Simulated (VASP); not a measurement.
# Ta6N7 (a cell with a defect) in VASP: single point with PBE

Aim: the single point of Ta6N7 (a cell with a defect) with PBE.

All numbers are computed with VASP 6.6.1; they aren't measurements. Logs are shortened: lines on timing, memory, paths and dates and some standing lists are left out, and cuts for length are marked.

### Step 1. The cell of the first run

The cell holds a defect, 13 atoms: a = 5.264 Å, b = 5.264 Å, c = 5.844 Å, α = 90.00°, β = 90.00°, γ = 120.00°.

### Step 2. Single point, PBE

File INCAR:

```
ALGO     = Normal         # electronic algorithm
EDIFF    = 1E-7           # SCF threshold, eV
ENCUT    = 520            # plane-wave cutoff, eV
GGA      = PE             # functional
ISIF     = 2              # what is computed and relaxed
ISMEAR   = 0              # smearing method
LASPH    = T              # aspherical terms in the spheres
LCHARG   = F              # write CHGCAR
LREAL    = F              # projectors in reciprocal space
LWAVE    = F              # write WAVECAR
NBANDS   = 62             # bands
NELM     = 80             # most SCF steps
PREC     = Accurate       # precision mode
SIGMA    = 0.1            # smearing width, eV
```

File KPOINTS:

```
Automatic mesh
0
Gamma
  5 5 4
  0 0 0.5
```

File POSCAR:

```
Ta6N7
1.0
   -2.6317805131      4.5583775631      0.0000000000
   -2.6317805131     -4.5583775631      0.0000000000
    0.0000000000      0.0000000000      5.8436023301
Ta N
6 7
Direct
    0.0022208590      1.0000048155     -0.0077226337
    0.0022255363      1.0000077377      0.5077311618
    0.3378942969      0.6668391856      0.2499954510
    0.3311069771      0.6721252404      0.7500026101
    0.6710646727      0.3331558491      0.2499992158
    0.6589779529      0.3278608002      0.7500007277
    0.3955338945      0.4074916578     -0.0091561672
    0.3955387674      0.4074989439      0.5091557967
   -0.0119589953      0.5925146276     -0.0091551404
   -0.0119595258      0.5925064189      0.5091544277
    0.6188727292      0.9999951737     -0.0072936175
    0.6188721240      0.9999908392      0.5072961561
    0.2534683751      1.0000081149      0.2500036651
```

Potentials or basis: VASP PAW PBE potentials, release 64 (Ta_pv, N).

On the command line:

```console
$ cat potpaw_PBE.64/Ta_pv/POTCAR potpaw_PBE.64/N/POTCAR > POTCAR
$ mpirun -np 1 vasp_std > vasp.out
```

OUTCAR:

```text
EDIFF = 1E-7
   ENCUT = 520
   GGA = PE
   ISIF = 2
   ISMEAR = 0
   LASPH = T
   LREAL = F
   NELM = 80
   PREC = Accurate

 ion  position               nearest neighbor table
   1  0.002  0.000  0.992-  13 2.00  11 2.02   7 2.11   9 2.11   2 2.83   2 3.01   6 3.31   4 3.31
                             6 3.37   4 3.37   4 3.38   6 3.38   5 3.38   3 3.38   3 3.39   5 3.39
   2  0.002  0.000  0.508-  13 2.00  12 2.02   8 2.11  10 2.11   1 2.83   1 3.01   6 3.31   4 3.31
                             6 3.37   4 3.37   4 3.38   6 3.38   5 3.38   3 3.38   3 3.39   5 3.39
   3  0.338  0.667  0.250-  13 2.01   7 2.16   8 2.16  11 2.22  12 2.22   9 2.26  10 2.26   4 2.92
                             4 2.92   5 3.04   5 3.04   5 3.04   1 3.38   2 3.38   1 3.39   2 3.39
   4  0.331  0.672  0.750-   7 2.12   8 2.12   9 2.16  10 2.16  12 2.16  11 2.16   3 2.92   3 2.92
                             6 2.99   6 3.06   6 3.06   2 3.31   1 3.31   1 3.37   2 3.37   2 3.38
   5  0.671  0.333  0.250-  13 2.01  10 2.16   9 2.16  11 2.22  12 2.22   7 2.26   8 2.26   6 2.92
                             6 2.92   3 3.04   3 3.04   3 3.04   1 3.38   2 3.38   1 3.39   2 3.39
   6  0.659  0.328  0.750-  10 2.12   9 2.12   7 2.16   8 2.16  11 2.16  12 2.16   5 2.92   5 2.92
                             4 2.99   4 3.06   4 3.06   2 3.31   1 3.31   2 3.37   1 3.37   2 3.38
   7  0.396  0.407  0.991-   1 2.11   4 2.12   6 2.16   3 2.16   5 2.26
   8  0.396  0.407  0.509-   2 2.11   4 2.12   6 2.16   3 2.16   5 2.26
   9  0.988  0.593  0.991-   1 2.11   6 2.12   4 2.16   5 2.16   3 2.26
  10  0.988  0.593  0.509-   2 2.11   6 2.12   4 2.16   5 2.16   3 2.26
  11  0.619  1.000  0.993-   1 2.02   6 2.16   4 2.16   3 2.22   5 2.22
  12  0.619  1.000  0.507-   2 2.02   4 2.16   6 2.16   3 2.22   5 2.22
  13  0.253  0.000  0.250-   2 2.00   1 2.00   5 2.01   3 2.01

  LATTYP: Found a hexagonal cell.
 ALAT       =     5.2635610262
 C/A-ratio  =     1.1101994070

  Lattice vectors:

 A1 = (  -2.6317805131,   4.5583775631,   0.0000000000)
 A2 = (  -2.6317805131,  -4.5583775631,   0.0000000000)
 A3 = (   0.0000000000,   0.0000000000,   5.8436023301)

Analysis of symmetry for initial positions (statically):
=====================================================================
 Subroutine PRICEL returns:
 Original cell was already a primitive cell.

 Routine SETGRP: Setting up the symmetry group for a
 hexagonal supercell.

 Subroutine GETGRP returns: Found  1 space group operations
 (whereof  1 operations were pure point group operations)
 out of a pool of 24 trial point group operations.

The static configuration has the point symmetry C_1 .

Analysis of symmetry for dynamics (positions and initial velocities):
=====================================================================
 Subroutine PRICEL returns:
 Original cell was already a primitive cell.

 Routine SETGRP: Setting up the symmetry group for a
 hexagonal supercell.

 Subroutine GETGRP returns: Found  1 space group operations
 (whereof  1 operations were pure point group operations)
 out of a pool of 24 trial point group operations.

The dynamic configuration has the point symmetry C_1 .

 Subroutine INISYM returns: Found  1 space group operations
 (whereof  1 operations are pure point group operations),
 and found     1 'primitive' translations

----------------------------------------------------------------------------------------

                                     Primitive cell

  volume of cell :     140.2073

  direct lattice vectors                    reciprocal lattice vectors
    -2.631780513  4.558377563  0.000000000    -0.189985448  0.109688150  0.000000000
    -2.631780513 -4.558377563  0.000000000    -0.189985448 -0.109688150  0.000000000
     0.000000000  0.000000000  5.843602330     0.000000000  0.000000000  0.171127319

  length of vectors
     5.263561026  5.263561026  5.843602330     0.219376299  0.219376299  0.171127319

  position of ions in fractional coordinates (direct lattice)
     0.002220859  0.000004815  0.992277366
     0.002225536  0.000007738  0.507731162
[... 25 lines left out ...]
                12          12
                13          13

----------------------------------------------------------------------------------------

 KPOINTS: Automatic mesh

Automatic generation of k-mesh.
 Grid dimensions read from file:
 generate k-points for:    5    5    4

 Generating k-lattice:

  Cartesian coordinates                     Fractional coordinates (reciprocal lattice)
    -0.037997090  0.021937630  0.000000000     0.200000000  0.000000000  0.000000000
    -0.037997090 -0.021937630  0.000000000     0.000000000  0.200000000  0.000000000
     0.000000000  0.000000000  0.042781830     0.000000000  0.000000000  0.250000000

  Length of vectors
     0.043875260  0.043875260  0.042781830

  Shift w.r.t. Gamma in fractional coordinates (k-lattice)
     0.000000000  0.000000000  0.500000000

 Subroutine IBZKPT returns following result:
 ===========================================

 Found     50 irreducible k-points:

 Following reciprocal coordinates:
            Coordinates               Weight
  0.000000  0.000000  0.125000      2.000000
  0.200000  0.000000  0.125000      2.000000
  0.000000  0.200000  0.125000      2.000000
 -0.200000  0.200000  0.125000      2.000000
 -0.200000  0.000000  0.125000      2.000000
  0.000000 -0.200000  0.125000      2.000000
[... 16 lines left out ...]
 -0.400000 -0.200000  0.125000      2.000000
  0.200000  0.400000  0.125000      2.000000
 [... further k-points ...]
   k-points           NKPTS =     50   k-points in BZ     NKDIM =     50   number of bands    NBANDS=     62
   number of dos      NEDOS =    301   number of ions     NIONS =     13
   total plane-waves  NPLWV =  76800
   dimension x,y,z NGX =    40 NGY =   40 NGZ =   48
   dimension x,y,z NGXF=    80 NGYF=   80 NGZF=   96
   ions per type =               6   7
   NGX,Y,Z   is equivalent  to a cutoff of  12.63, 12.63, 13.66 a.u.
   NGXF,Y,Z  is equivalent  to a cutoff of  25.27, 25.27, 27.31 a.u.
 SYSTEM =  unknown system
   PREC   = accura    normal or accurate (medium, high low for compatibility)
   ISTART =      0    job   : 0-new  1-cont  2-samecut
   ICHARG =      2    charge: 1-file 2-atom 10-const
   ISPIN  =      1    spin polarized calculation?
   LNONCOLLINEAR =      F non collinear calculations
   LSORBIT =      F    spin-orbit coupling
   LASPH  =      T    aspherical Exc in radial PAW
   ENCUT  =  520.0 eV  38.22 Ry    6.18 a.u.   9.79  9.79 10.87*2*pi/ulx,y,z
   NELM   =     80;   NELMIN=  2; NELMDL= -5     # of ELM steps
   EDIFF  = 0.1E-06   stopping-criterion for ELM
   LREAL  =      F    real-space projection
   EDIFFG = 0.1E-05   stopping-criterion for IOM
   NSW    =      0    number of steps for IOM
   IBRION =     -1    ionic relax: 0-MD 1-quasi-New 2-CG
   NFREE  =      0    steps in history (QN), initial steepest desc. (CG)
   ISIF   =      2    stress and relaxation
   ISYM   =      2    0-nonsym 1-usesym 2-fastsym
   POTIM  = 0.5000    time-step for ionic-motion
   TEBEG  =    0.0;   TEEND  =   0.0 temperature during run
   PSTRESS=    0.0 pullay stress
   NELECT =     101.0000    total number of electrons
   NUPDOWN=      -1.0000    fix difference up-down
   EMIN   =  10.00;   EMAX   =-10.00  energy-range for DOS
   EFERMI =   0.00;   METHOD = LEGACY
   ISMEAR =     0;   SIGMA  =   0.10  broadening in eV -4-tet -1-fermi 0-gaus
   EFERMI_NEDOS =   21; number of points for ismear=-14 and -15
   IALGO  =     38    algorithm
   IMIX   =      4    mixing-type and parameters
     AMIX     =   0.40;   BMIX     =  1.00
     AMIX_MAG =   1.60;   BMIX_MAG =  1.00
  volume/ion in A,a.u.               =      10.79        72.78
  Fermi-wavevector in a.u.,A,eV,Ry     =   1.467546  2.773260 29.302752  2.153692
  Thomas-Fermi vector in A             =   2.583151
   LORBIT       =      0    0 simple, 1 ext, 2 COOP (PROOUT), +10 PAW based schemes
   GGA     = PE    functional components
   LHFCALC =     F    Hartree Fock is set to
   AEXX    =    0.0000 exact exchange contribution
   IVDW    =     0    specifies the selected vdW correction
   LEPSILON=     F    determine dielectric tensor
   LRPA    =     F    only Hartree local field effects (RPA)
 non-spin polarized calculation
 Gauss-broadening in eV      SIGMA  =   0.10
  energy-cutoff  :      520.00
  volume of cell :      140.21
 maximum number of plane-waves:      3786
   NGX = 19   NGY = 19   NGZ = 21

 number of electron     101.0000000 magnetization

 Free energy of the ion-electron system (eV)
  ---------------------------------------------------
  ext. energy  EPLUGINS =         0.00000000
  ---------------------------------------------------
  free energy    TOTEN  =      -142.12788917 eV

  energy without entropy =     -142.11468115  energy(sigma->0) =     -142.12128516

 E-fermi :   7.7194     XC(G=0): -13.0788

 val. band max:        7.6810770612   @ k =  -0.2000  -0.2000   0.3750
 cond. band min:       7.7310484196   @ k =  -0.4000   0.4000   0.1250
 fundamental gap:      0.0499713584
 Fermi energy:         7.7193792121

 k-point     1 :       0.0000    0.0000    0.1250
  band No.  band energies     occupation
      1     -28.0959      2.00000
      2     -27.9331      2.00000
      3     -27.8774      2.00000
      4     -27.8087      2.00000
      5     -27.7050      2.00000
      6     -27.6632      2.00000
[... 1549 lines left out ...]
     61      11.5465      0.00000
     62      12.0213      0.00000

 [... further k-points ...]
[... 5 lines left out ...]
  --------------------------------------------------------------------------------------
  -------------------------------------------------------------------------------------
  Total        8.8866914      8.6060139     14.3781205      0.2406422      0.0000203     -0.0000184
  in kB      101.5500332     98.3426741    164.3017132      2.7498678      0.0002324     -0.0002104
  external PRESSURE =     121.3981402 kB  Pullay stress =       0.0000000 kB

 VOLUME and BASIS-vectors are now :
 -----------------------------------------------------------------------------
  energy-cutoff  :      520.00
  volume of cell :      140.21
      direct lattice vectors                 reciprocal lattice vectors
    -2.631780513  4.558377563  0.000000000    -0.189985448  0.109688150  0.000000000
    -2.631780513 -4.558377563  0.000000000    -0.189985448 -0.109688150  0.000000000
     0.000000000  0.000000000  5.843602330     0.000000000  0.000000000  0.171127319

 POSITION                                       TOTAL-FORCE (eV/Angst)
 -----------------------------------------------------------------------------------
     -0.00586      0.01010      5.79847         0.006076     -0.010368     -0.059465
     -0.00588      0.01011      2.96698         0.006520     -0.010284      0.059016
     -2.64424     -1.49946      1.46087         0.018061      0.057929      0.001016
     -2.64029     -1.55449      4.38272        -0.004420     -0.008580     -0.000742
     -2.64289      1.54032      1.46090        -0.059177      0.012338      0.000341
     -2.59714      1.50936      4.38271         0.008901     -0.001039     -0.000321
     -2.11339     -0.05451      5.79010         0.003162      0.003434      0.002815
     -2.11342     -0.05452      2.97530         0.003593      0.003603     -0.002704
     -4.15968      1.80296      5.79010        -0.004089     -0.000848      0.002793
     -4.15965      1.80299      2.97530        -0.004617     -0.001380     -0.002590
     -4.26051     -1.73730      5.80098         0.012853     -0.022551      0.008322
     -4.26049     -1.73728      2.96444         0.012543     -0.022613     -0.008359
     -0.66709      1.15537      1.46092         0.000594      0.000359     -0.000121
 -----------------------------------------------------------------------------------
    total drift:                               -0.000019      0.000038      0.000001

  FREE ENERGIE OF THE ION-ELECTRON SYSTEM (eV)
  ---------------------------------------------------
  free  energy   TOTEN  =      -142.1278891692 eV

  energy  without entropy=     -142.1146811546  energy(sigma->0) =     -142.12128516
```

Run time: 5.8 min. Hardware: 1 thread of Intel Xeon 6975P-C (Granite Rapids), shared host; peak memory 0.45 GiB.

What came out:

* Free energy: -142.1279 eV
* Pressure: 12.1 GPa
* Largest force: 0.061 eV/Å
* Band gap on the k mesh: zero (an odd number of electrons rules out a gap without spin polarisation)

Forces on the atoms (eV/Å):
```
Ta   0.006 -0.010 -0.059
Ta   0.007 -0.010  0.059
Ta   0.018  0.058  0.001
Ta  -0.004 -0.009 -0.001
Ta  -0.059  0.012  0.000
Ta   0.009 -0.001  0.000
N    0.003  0.003  0.003
N    0.004  0.004 -0.003
N   -0.004 -0.001  0.003
N   -0.005 -0.001 -0.003
N    0.013 -0.023  0.008
N    0.013 -0.023 -0.008
N    0.001  0.000  0.000
```

Stress tensor (GPa, compression positive):
```
10.16  0.27  0.00
 0.27  9.83  0.00
 0.00  0.00 16.43
```

Levels at points of the mesh, in eV from the Fermi level:
| k point | band 48 | band 49 | band 50 | band 51 | band 52 | band 53 |
| --- | --- | --- | --- | --- | --- | --- |
| (0.00, 0.00, 0.12) | -1.14 | -0.74 | -0.08 | 0.13 | 1.39 | 1.65 |

Caveat: spin-orbit coupling is left out, which moves the levels of the heavy elements; an odd number of electrons without spin polarisation forces a metal; a magnetic or distorted state may lie lower.

The gap in the log of VASP goes by the Fermi energy; the results here count the filled bands.